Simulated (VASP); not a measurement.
# MgS in VASP: a series of runs

MgS is run at these levels: r2SCAN, PBE; tasks: single point.

Program: VASP 6.6.1. These are calculated values, not measurements. Logs are shortened: lines on timing, memory, paths and dates and some standing lists are left out, and cuts for length are marked.

## Step 1: The cell of the first run

Symmetry: Fm-3m, No. 225, cubic system. Conventional cell: a = 5.042 Å, b = 5.042 Å, c = 5.042 Å, α = 90.00°, β = 90.00°, γ = 90.00°. Within 3.3 Å of Mg (site symmetry m-3m) lie 6 S at 2.52 Å. Within 3.3 Å of S (site symmetry m-3m) lie 6 Mg at 2.52 Å.

## Step 2: Single point, r2SCAN (strained)

File POSCAR:

```
MgS
1.0
    0.0000000000      2.5207907180      2.5207907180
    2.5207907180      0.0000000000      2.5207907180
    2.5207907180      2.5207907180      0.0000000000
Mg S
1 1
Direct
    0.0000000000      0.0000000000      0.0000000000
    0.5000000000      0.5000000000      0.5000000000
```

File INCAR.step1:

```
PREC     = Accurate       # precision mode
ENCUT    = 660            # plane-wave cutoff, eV
ISMEAR   = 0              # smearing method
SIGMA    = 0.02           # smearing width, eV
LREAL    = F              # projectors in reciprocal space
LASPH    = T              # aspherical terms in the spheres
NELM     = 120            # most SCF steps
NBANDS   = 11             # bands
GGA      = PE             # functional
ALGO     = Normal         # electronic algorithm
EDIFF    = 1E-5           # SCF threshold, eV
LWAVE    = T              # write WAVECAR
LCHARG   = F              # write CHGCAR
GGA_COMPAT= F
```

File INCAR.step2:

```
PREC     = Accurate       # precision mode
ENCUT    = 660            # plane-wave cutoff, eV
EDIFF    = 1E-6           # SCF threshold, eV
ISMEAR   = 0              # smearing method
SIGMA    = 0.02           # smearing width, eV
LREAL    = F              # projectors in reciprocal space
LASPH    = T              # aspherical terms in the spheres
NELM     = 120            # most SCF steps
ALGO     = Normal         # electronic algorithm
ISIF     = 2              # what is computed and relaxed
LWAVE    = F              # write WAVECAR
LCHARG   = F              # write CHGCAR
METAGGA  = R2SCAN         # meta-GGA
LMIXTAU  = T            
NBANDS   = 11             # bands
ISTART   = 1            
GGA_COMPAT= F
```

File KPOINTS:

```
Automatic mesh
0
Gamma
  8 8 8
```

Potentials or basis: VASP PAW PBE potentials, release 64 (Mg, S).

The run is started by

```bash
cat potpaw_PBE.64/Mg/POTCAR potpaw_PBE.64/S/POTCAR > POTCAR
cp INCAR.step1 INCAR
mpirun -np 1 vasp_std > vasp.out
cp INCAR.step2 INCAR
mpirun -np 1 vasp_std > vasp.out
```

OUTCAR:

```text
PREC = Accurate
   ENCUT = 660
   EDIFF = 1E-6
   ISMEAR = 0
   LREAL = F
   LASPH = T
   NELM = 120
   ISIF = 2
   METAGGA = R2SCAN
   ISTART = 1

 ion  position               nearest neighbor table
   1  0.000  0.000  0.000-   2 2.52   2 2.52   2 2.52   2 2.52   2 2.52   2 2.52
   2  0.500  0.500  0.500-   1 2.52   1 2.52   1 2.52   1 2.52   1 2.52   1 2.52

  LATTYP: Found a face centered cubic cell.
 ALAT       =     5.0415814360

  Lattice vectors:

 A1 = (   0.0000000000,   2.5207907180,   2.5207907180)
 A2 = (   2.5207907180,   0.0000000000,   2.5207907180)
 A3 = (   2.5207907180,   2.5207907180,   0.0000000000)

Analysis of symmetry for initial positions (statically):
=====================================================================
 Subroutine PRICEL returns:
 Original cell was already a primitive cell.

 Routine SETGRP: Setting up the symmetry group for a
 face centered cubic supercell.

 Subroutine GETGRP returns: Found 48 space group operations
 (whereof 48 operations were pure point group operations)
 out of a pool of 48 trial point group operations.

The static configuration has the point symmetry O_h .

Analysis of symmetry for dynamics (positions and initial velocities):
=====================================================================
 Subroutine PRICEL returns:
 Original cell was already a primitive cell.

 Routine SETGRP: Setting up the symmetry group for a
 face centered cubic supercell.

 Subroutine GETGRP returns: Found 48 space group operations
 (whereof 48 operations were pure point group operations)
 out of a pool of 48 trial point group operations.

The dynamic configuration has the point symmetry O_h .

 Subroutine INISYM returns: Found 48 space group operations
 (whereof 48 operations are pure point group operations),
 and found     1 'primitive' translations

----------------------------------------------------------------------------------------

                                     Primitive cell

  volume of cell :      32.0362

  direct lattice vectors                    reciprocal lattice vectors
     0.000000000  2.520790718  2.520790718    -0.198350461  0.198350461  0.198350461
     2.520790718  0.000000000  2.520790718     0.198350461 -0.198350461  0.198350461
     2.520790718  2.520790718  0.000000000     0.198350461  0.198350461 -0.198350461

  length of vectors
     3.564936421  3.564936421  3.564936421     0.343553075  0.343553075  0.343553075

  position of ions in fractional coordinates (direct lattice)
     0.000000000  0.000000000  0.000000000
     0.500000000  0.500000000  0.500000000

  ion indices of the primitive-cell ions
   primitive index   ion index
                 1           1
                 2           2

----------------------------------------------------------------------------------------

 KPOINTS: Automatic mesh

Automatic generation of k-mesh.
 Grid dimensions read from file:
 generate k-points for:    8    8    8

 Generating k-lattice:

  Cartesian coordinates                     Fractional coordinates (reciprocal lattice)
    -0.024793808  0.024793808  0.024793808     0.125000000  0.000000000  0.000000000
     0.024793808 -0.024793808  0.024793808     0.000000000  0.125000000  0.000000000
     0.024793808  0.024793808 -0.024793808     0.000000000  0.000000000  0.125000000

  Length of vectors
     0.042944134  0.042944134  0.042944134

  Shift w.r.t. Gamma in fractional coordinates (k-lattice)
     0.000000000  0.000000000  0.000000000

 Subroutine IBZKPT returns following result:
 ===========================================

 Found     29 irreducible k-points:

 Following reciprocal coordinates:
            Coordinates               Weight
  0.000000  0.000000  0.000000      1.000000
  0.125000  0.000000  0.000000      8.000000
  0.250000  0.000000  0.000000      8.000000
  0.375000  0.000000  0.000000      8.000000
  0.500000  0.000000  0.000000      4.000000
  0.125000  0.125000  0.000000      6.000000
[... 16 lines left out ...]
  0.500000  0.250000  0.125000     48.000000
 -0.375000  0.250000  0.125000     24.000000
 [... further k-points ...]
   k-points           NKPTS =     29   k-points in BZ     NKDIM =     29   number of bands    NBANDS=     11
   number of dos      NEDOS =    301   number of ions     NIONS =      2
   total plane-waves  NPLWV =  27000
   dimension x,y,z NGX =    30 NGY =   30 NGZ =   30
   dimension x,y,z NGXF=    60 NGYF=   60 NGZF=   60
   ions per type =               1   1
   NGX,Y,Z   is equivalent  to a cutoff of  13.99, 13.99, 13.99 a.u.
   NGXF,Y,Z  is equivalent  to a cutoff of  27.98, 27.98, 27.98 a.u.
 SYSTEM =  unknown system
   PREC   = accura    normal or accurate (medium, high low for compatibility)
   ISTART =      1    job   : 0-new  1-cont  2-samecut
   ICHARG =      0    charge: 1-file 2-atom 10-const
   ISPIN  =      1    spin polarized calculation?
   LNONCOLLINEAR =      F non collinear calculations
   LSORBIT =      F    spin-orbit coupling
   LASPH  =      T    aspherical Exc in radial PAW
   ENCUT  =  660.0 eV  48.51 Ry    6.96 a.u.   7.47  7.47  7.47*2*pi/ulx,y,z
   NELM   =    120;   NELMIN=  2; NELMDL=  0     # of ELM steps
   EDIFF  = 0.1E-05   stopping-criterion for ELM
   LREAL  =      F    real-space projection
   EDIFFG = 0.1E-04   stopping-criterion for IOM
   NSW    =      0    number of steps for IOM
   IBRION =     -1    ionic relax: 0-MD 1-quasi-New 2-CG
   NFREE  =      0    steps in history (QN), initial steepest desc. (CG)
   ISIF   =      2    stress and relaxation
   ISYM   =      2    0-nonsym 1-usesym 2-fastsym
   POTIM  = 0.5000    time-step for ionic-motion
   TEBEG  =    0.0;   TEEND  =   0.0 temperature during run
   PSTRESS=    0.0 pullay stress
   NELECT =       8.0000    total number of electrons
   NUPDOWN=      -1.0000    fix difference up-down
   EMIN   =  10.00;   EMAX   =-10.00  energy-range for DOS
   EFERMI =   0.00;   METHOD = LEGACY
   ISMEAR =     0;   SIGMA  =   0.02  broadening in eV -4-tet -1-fermi 0-gaus
   EFERMI_NEDOS =   21; number of points for ismear=-14 and -15
   IALGO  =     38    algorithm
   IMIX   =      4    mixing-type and parameters
     AMIX     =   0.40;   BMIX     =  1.00
     AMIX_MAG =   1.60;   BMIX_MAG =  1.00
  volume/ion in A,a.u.               =      16.02       108.10
  Fermi-wavevector in a.u.,A,eV,Ry     =   1.030919  1.948155 14.460201  1.062795
  Thomas-Fermi vector in A             =   2.165042
   LORBIT       =      0    0 simple, 1 ext, 2 COOP (PROOUT), +10 PAW based schemes
   METAGGA = R2SCAN    functional components
   LHFCALC =     F    Hartree Fock is set to
   AEXX    =    0.0000 exact exchange contribution
   IVDW    =     0    specifies the selected vdW correction
   LEPSILON=     F    determine dielectric tensor
   LRPA    =     F    only Hartree local field effects (RPA)
 non-spin polarized calculation
 Gauss-broadening in eV      SIGMA  =   0.02
  energy-cutoff  :      660.00
  volume of cell :       32.04
 maximum number of plane-waves:      1249
 NGX is ok and might be reduce to    30

 number of electron       8.0000000 magnetization

 Free energy of the ion-electron system (eV)
  ---------------------------------------------------
  ext. energy  EPLUGINS =         0.00000000
  ---------------------------------------------------
  free energy    TOTEN  =       -15.43692072 eV

  energy without entropy =      -15.43692072  energy(sigma->0) =      -15.43692072

 E-fermi :   4.5349     XC(G=0): -10.5174

 val. band max:        4.3825439018   @ k =   0.0000   0.0000   0.0000
 cond. band min:       8.0145362661   @ k =   0.5000   0.5000   0.0000
 fundamental gap:      3.6319923643
 Fermi energy:         4.5348548847

 k-point     1 :       0.0000    0.0000    0.0000
  band No.  band energies     occupation
      1      -9.3935      2.00000
      2       4.3825      2.00000
      3       4.3825      2.00000
      4       4.3825      2.00000
      5       9.8437      0.00000
      6      12.8256      0.00000
      7      12.8256      0.00000
      8      12.8256      0.00000
      9      15.4197      0.00000
     10      15.4197      0.00000
     11      18.1774      0.00000

 k-point     2 :       0.1250    0.0000    0.0000
  band No.  band energies     occupation
      1      -9.2139      2.00000
      2       3.2941      2.00000
      3       4.2539      2.00000
      4       4.2539      2.00000
      5      10.5242      0.00000
      6      12.6821      0.00000
      7      13.1344      0.00000
      8      13.1344      0.00000
      9      14.8933      0.00000
     10      14.8933      0.00000
     11      18.8822      0.00000

 k-point     3 :       0.2500    0.0000    0.0000
  band No.  band energies     occupation
      1      -8.7235      2.00000
      2       1.3246      2.00000
      3       3.9757      2.00000
      4       3.9757      2.00000
      5      10.4032      0.00000
      6      12.8909      0.00000
      7      12.8909      0.00000
      8      14.1638      0.00000
      9      15.5196      0.00000
     10      15.5196      0.00000
     11      18.0563      0.00000

 k-point     4 :       0.3750    0.0000    0.0000
  band No.  band energies     occupation
      1      -8.1121      2.00000
      2      -0.3515      2.00000
      3       3.7326      2.00000
      4       3.7326      2.00000
      5       9.9153      0.00000
      6      12.2351      0.00000
      7      12.2351      0.00000
      8      16.3041      0.00000
      9      17.5120      0.00000
     10      17.6788      0.00000
     11      17.6788      0.00000

 k-point     5 :       0.5000    0.0000    0.0000
  band No.  band energies     occupation
      1      -7.8005      2.00000
      2      -1.0386      2.00000
      3       3.6400      2.00000
      4       3.6400      2.00000
      5       9.7337      0.00000
      6      11.9834      0.00000
      7      11.9834      0.00000
      8      16.6874      0.00000
      9      18.2605      0.00000
     10      19.8547      0.00000
     11      19.8547      0.00000
[... 211 lines left out ...]
 k-point    21 :       0.5000    0.5000    0.0000
  band No.  band energies     occupation
      1      -7.3346      2.00000
      2      -0.4226      2.00000
      3       2.4235      2.00000
      4       2.4235      2.00000
      5       8.0145      0.00000
      6       8.9880      0.00000
      7      18.1482      0.00000
      8      18.5478      0.00000
      9      19.9777      0.00000
     10      19.9777      0.00000
     11      21.4230      0.00000

 k-point    22 :       0.3750    0.2500    0.1250
  band No.  band energies     occupation
      1      -8.3352      2.00000
      2       1.0291      2.00000
      3       2.6780      2.00000
      4       3.5647      2.00000
      5      11.2890      0.00000
      6      11.3816      0.00000
      7      12.5638      0.00000
      8      14.8058      0.00000
      9      15.4269      0.00000
     10      18.6499      0.00000
     11      21.2560      0.00000

 k-point    23 :       0.5000    0.2500    0.1250
  band No.  band energies     occupation
      1      -7.8125      2.00000
      2       0.0172      2.00000
      3       2.0699      2.00000
      4       3.2025      2.00000
      5      10.8872      0.00000
      6      11.6209      0.00000
      7      13.1024      0.00000
      8      14.6050      0.00000
      9      17.3704      0.00000
     10      20.3642      0.00000
     11      21.1769      0.00000

 k-point    24 :      -0.3750    0.2500    0.1250
  band No.  band energies     occupation
      1      -7.5566      2.00000
      2      -0.4668      2.00000
      3       1.9119      2.00000
      4       3.0209      2.00000
      5      10.8086      0.00000
      6      11.3462      0.00000
      7      13.7843      0.00000
      8      15.0623      0.00000
      9      17.9268      0.00000
     10      19.7034      0.00000
     11      21.5030      0.00000

 [... further k-points ...]

------------------------ aborting loop because EDIFF is reached ----------------------------------------

  FORCE on cell =-STRESS in cart. coord.  units (eV):
  Direction    XX          YY          ZZ          XY          YZ          ZX
  --------------------------------------------------------------------------------------
  -------------------------------------------------------------------------------------
  Total        1.7258295      1.7258295      1.7258295      0.0000000      0.0000000      0.0000000
  in kB       86.3113862     86.3113862     86.3113862      0.0000000      0.0000000      0.0000000
  external PRESSURE =      86.3113862 kB  Pullay stress =       0.0000000 kB

 VOLUME and BASIS-vectors are now :
 -----------------------------------------------------------------------------
  energy-cutoff  :      660.00
  volume of cell :       32.04
      direct lattice vectors                 reciprocal lattice vectors
     0.000000000  2.520790718  2.520790718    -0.198350461  0.198350461  0.198350461
     2.520790718  0.000000000  2.520790718     0.198350461 -0.198350461  0.198350461
     2.520790718  2.520790718  0.000000000     0.198350461  0.198350461 -0.198350461

 POSITION                                       TOTAL-FORCE (eV/Angst)
 -----------------------------------------------------------------------------------
      0.00000      0.00000      0.00000         0.000000     -0.000000      0.000000
      2.52079      2.52079      2.52079        -0.000000      0.000000      0.000000
 -----------------------------------------------------------------------------------
    total drift:                               -0.000000     -0.000000      0.000000

  FREE ENERGIE OF THE ION-ELECTRON SYSTEM (eV)
  ---------------------------------------------------
  free  energy   TOTEN  =       -15.4369207195 eV

  energy  without entropy=      -15.4369207195  energy(sigma->0) =      -15.43692072
```

It took 2.4 min on 1 thread of AMD EPYC, shared host; peak memory 0.15 GiB.

What came out:

- Free energy: -15.4369 eV
- Pressure: 8.6 GPa
- Band gap on the k mesh: 3.63 eV (least direct gap 5.46 eV)

Caveat: the cell differs from its parent crystal (strained); the cell stands under pressure; the PAW data sets were made with another functional, which shifts forces and pressure a little. A k mesh can miss the band edges.

## Step 3: Single point, PBE (strained)

File INCAR:

```
PREC = Accurate ; ENCUT = 600
EDIFF = 1E-6 ; ISMEAR = 0
SIGMA = 0.02 ; LREAL = False
LASPH = True ; NELM = 120
ALGO = Normal ; ISIF = 2
LWAVE = False ; LCHARG = False
GGA = PE ; NBANDS = 11
GGA_COMPAT = False
```

File KPOINTS:

```
regular mesh
0
Gamma
  8 8 8
```

File POSCAR:

```
MgS
1.0
    0.0520330000      2.6995240730      2.6995240730
    2.7515570730      0.0000000000      2.7515570730
    2.7515570730      2.7515570730      0.0000000000
Mg S
1 1
Direct
    0.0000000000      0.0000000000      0.0000000000
    0.5000000000      0.5000000000      0.5000000000
```

Potentials or basis: VASP PAW PBE potentials, release 64 (Mg, S).

The run is started by

```bash
cat potpaw_PBE.64/Mg/POTCAR potpaw_PBE.64/S/POTCAR > POTCAR
mpirun -np 1 vasp_std > vasp.out
```

It took 56 s on 1 thread of AMD EPYC, shared host; peak memory 0.16 GiB.

It converged, with:

```yaml
Free_energy: -8.3733 eV
Pressure: -7.3 GPa
Band_gap_on_the_k_mesh: 2.31 eV (least direct gap 2.55 eV)
```

Stress tensor (GPa, compression positive):
```
-7.34 -0.88 -0.88
-0.88 -7.34  0.88
-0.88  0.88 -7.34
```

Levels at points of the mesh, in eV from the valence-band top:
| k point | band 1 | band 2 | band 3 | band 4 | band 5 | band 6 | band 7 | band 8 |
| --- | --- | --- | --- | --- | --- | --- | --- | --- |
| (0.00, 0.00, 0.00) | -12.10 | -0.22 | -0.22 | 0.00 | 2.55 | 7.71 | 7.71 | 8.17 |
| (0.50, 0.00, 0.00) | -11.06 | -4.20 | -0.70 | -0.70 | 4.02 | 6.36 | 6.36 | 8.44 |
| (0.00, 0.50, 0.00) | -11.13 | -4.32 | -0.62 | -0.49 | 4.23 | 6.53 | 6.76 | 8.47 |
| (0.50, 0.50, 0.00) | -10.84 | -3.66 | -1.64 | -1.43 | 2.31 | 4.62 | 10.49 | 11.80 |

Caveat: the cell differs from its parent crystal (strained); the cell stands under tension. A k mesh can miss the band edges.

## Step 4: Single point, PBE

This run uses another cell than the first one, of 16.43 Å³/atom.

File INCAR:

```
SYSTEM = MgS
ALGO = Normal ; EDIFF = 1E-6
ENCUT = 600 ; GGA = PE
GGA_COMPAT = .FALSE. ; ISIF = 2
ISMEAR = 0 ; ISYM = 0
LASPH = .TRUE. ; LCHARG = .FALSE.
LREAL = .FALSE. ; LWAVE = .FALSE.
NBANDS = 11 ; NELM = 120
PREC = Accurate ; SIGMA = 0.02
```

File KPOINTS:

```
Automatic mesh
0
Gamma
  8 8 8
  0.5 0.5 0.5
```

File POSCAR:

```
MgS
1.0
    0.0000000000      2.5422283140      2.5422283140
    2.5422283140      0.0000000000      2.5422283140
    2.5422283140      2.5422283140      0.0000000000
Mg S
1 1
Direct
    0.0000000000      0.0000000000      0.0000000000
    0.5000000000      0.5000000000      0.5000000000
```

The run is started by

```bash
cat potpaw_PBE.64/Mg/POTCAR potpaw_PBE.64/S/POTCAR > POTCAR
mpirun -np 1 vasp_std > vasp.out
```

Wall time 14 min (1 thread of AMD EPYC, shared host); peak memory 0.54 GiB.

It converged, with:

| Item | Value |
| --- | --- |
| Free energy | -8.4460 eV |
| Pressure | 7.1 GPa |
| Band gap on the k mesh | 3.13 eV (least direct gap 4.57 eV) |

Levels at points of the mesh, in eV from the valence-band top:
```tsv
k point	band 1	band 2	band 3	band 4	band 5	band 6	band 7	band 8
(0.06, 0.06, 0.06)	-13.01	-0.29	0.00	0.00	4.57	7.81	8.02	8.02
```

Caveat: the cell stands under pressure; a shifted mesh leaves out Γ, where band edges can lie. A k mesh can miss the band edges.

## Step 5: Overview

| level | cell | k mesh | cutoff (eV) | gap on the mesh (eV) | pressure (GPa) |
| --- | --- | --- | --- | --- | --- |
| r2SCAN | a = 3.565 Å, angles 60.0°, 2 atoms | 8 × 8 × 8 | 660 | 3.63 | 8.6 |
| PBE | a = 3.818, b = 3.891, c = 3.891 Å, angles 60.0, 59.4, 59.4°, 2 atoms | 8 × 8 × 8 | 600 | 2.31 | -7.3 |
| PBE | a = 3.595 Å, angles 60.0°, 2 atoms | 8 × 8 × 8, shifted | 600 | 3.13 | 7.1 |

Alike in all rows: task single point; potentials or basis VASP PAW PBE potentials, release 64 (Mg, S); no spin polarisation; smearing gaussian 0.02 eV.

Caveats: the cell stands under pressure (at least some runs); the PAW data sets were made with another functional, which shifts forces and pressure a little (at least some runs); the cell stands under tension (at least some runs); a shifted mesh leaves out Γ, where band edges can lie (at least some runs).

Absolute energies hang on the potentials; compare differences alone.
